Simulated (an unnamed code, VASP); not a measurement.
PbF2 in VASP and in the unnamed code

File INCAR:

```
ALGO = Normal
EDIFF = 1E-6
ENCUT = 600
GGA = PS
GGA_COMPAT = F
ISIF = 2
ISMEAR = 0
LASPH = T
LCHARG = F
LREAL = F
LWAVE = F
NBANDS = 21
NELM = 120
PREC = Accurate
SIGMA = 0.1
```

KPOINTS

```
k-points
0
Gamma
  4 4 4
```

The input POSCAR:

```
PbF2
1.0
    0.0000000000      2.9579484323      2.9579484323
    2.9579484323      0.0000000000      2.9579484323
    2.9579484323      2.9579484323      0.0000000000
Pb F
1 2
Direct
    0.0000000000      0.0000000000      0.0000000000
    0.7500000000      0.7500000000      0.7500000000
    0.2500000000      0.2500000000      0.2500000000
```

Input for the unnamed code:

```yaml
crystal:
  lattice:
    - [0.0, 2.9579484323, 2.9579484323]
    - [2.9579484323, 0.0, 2.9579484323]
    - [2.9579484323, 2.9579484323, 0.0]
  atoms:
    - { symbol: Pb, position: [0.0, 0.0, 0.0] }
    - { symbol: F, position: [0.75, 0.75, 0.75] }
    - { symbol: F, position: [0.25, 0.25, 0.25] }
basis:
  ecutwfc: 420
kpoints:
  mp_grid: { grid: [4, 4, 4] }
  band_path: { path: [VBM, CBM], npoints: 5 }
hamiltonian:
  xc: pbesol
scf:
  occupations: { method: gaussian, width: 0.1 }
  max_iter: 64
output:
  forces: true
  stress: true
  eigenvalues: true
```

Alike in both runs: task single point; functional PBEsol; k mesh 4 × 4 × 4; occupations gaussian, width 0.1 eV; no spin polarisation.

```csv
,VASP,unnamed code
version,VASP 6.6.1,unnamed code
potentials or method,"VASP PAW PBE potentials, release 64 (Pb_d, F)","scalar-relativistic, plane waves, PAW"
plane-wave cutoff (eV),600,420
valence electrons in the cell,28,28
```

```csv
,VASP,unnamed code,unnamed code less VASP
gap on the k mesh at the Fermi level (eV),4.30,4.31,+0.005
least direct gap on the mesh (eV),4.46,4.46,+0.004
pressure (GPa),-0.9,-0.7,+0.22
```

VASP's potentials were made for PBE, not for PBEsol. The functional is the same, so the differences come from potentials, cutoffs and numerics.

The k mesh is coarse, so the values compare programs but aren't converged. Neither program's run includes spin-orbit coupling.

Run times:

- unnamed code: 9 s of wall time on 1 thread (processor not recorded), started by `dft run input.yaml --threads 1 --pin off --max-ram 1331MiB --backend cpu --events-out ev --progress --plain --runs-dir out`.

Each time is that of a single run on a shared host, so it is rough. A time includes anything else that the run computed. The unnamed code was a development build. These times show the scale of the cost.
